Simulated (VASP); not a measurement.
## MgPd: single point with LDA

MgPd:

```xyz
2
Lattice="3.1547 0.0000 0.0000 0.0000 3.1547 0.0000 0.0000 0.0000 3.1547" Properties=species:S:1:pos:R:3 pbc="T T T"
Mg    0.0950    0.2400    0.0218
Pd    1.5462    1.6731    1.5541
```

```yaml
Program: VASP 6.6.1
Task: single point
Functional: LDA
Potentials_or_basis: VASP PAW LDA potentials, release 64 (Mg, Pd)
Cutoff: 520 eV
k_mesh: 6 × 6 × 6
Occupations: fermi-dirac, width 0.1 eV
Spin: no spin polarisation
```

```yaml
Pressure: -3.6 GPa
Largest_force: 0.828 eV/Å
Band_gap_on_the_k_mesh: zero (bands 6 and 7 overlap by 3.69 eV)
```

Forces in eV/Å, atoms in the order of the input:
```
Mg  -0.533 -0.601 -0.199
Pd   0.533  0.601  0.199
```

Stress tensor (GPa, compression positive):
```
-3.68  1.22  0.41
 1.22 -3.87  0.46
 0.41  0.46 -3.10
```

Levels at points of the mesh, in eV from the Fermi level:
```tsv
k point	band 4	band 5	band 6	band 7	band 8	band 9
(0.00, 0.00, 0.00)	-2.01	-1.98	-1.97	7.02	7.08	7.15
(0.50, 0.00, 0.00)	-2.77	-2.74	-1.89	-0.21	8.71	10.45
(0.00, 0.50, 0.00)	-2.76	-2.75	-1.90	-0.21	8.71	10.44
(0.00, 0.00, 0.50)	-2.76	-2.76	-1.88	-0.22	8.70	10.50
(0.50, 0.50, 0.00)	-2.63	-1.27	-0.17	-0.12	2.71	5.26
(0.00, 0.50, 0.50)	-2.63	-1.27	-0.16	-0.14	2.70	5.26
(0.50, 0.00, 0.50)	-2.63	-1.27	-0.16	-0.14	2.69	5.26
(0.50, 0.50, 0.50)	-1.23	-1.23	3.46	3.49	3.50	5.99
```

Run time: 21 s on 1 thread of AMD EPYC 7R13 Processor (Zen 3), on a shared host, peak memory 0.14 GiB.

Caveat: the cell stands under tension.
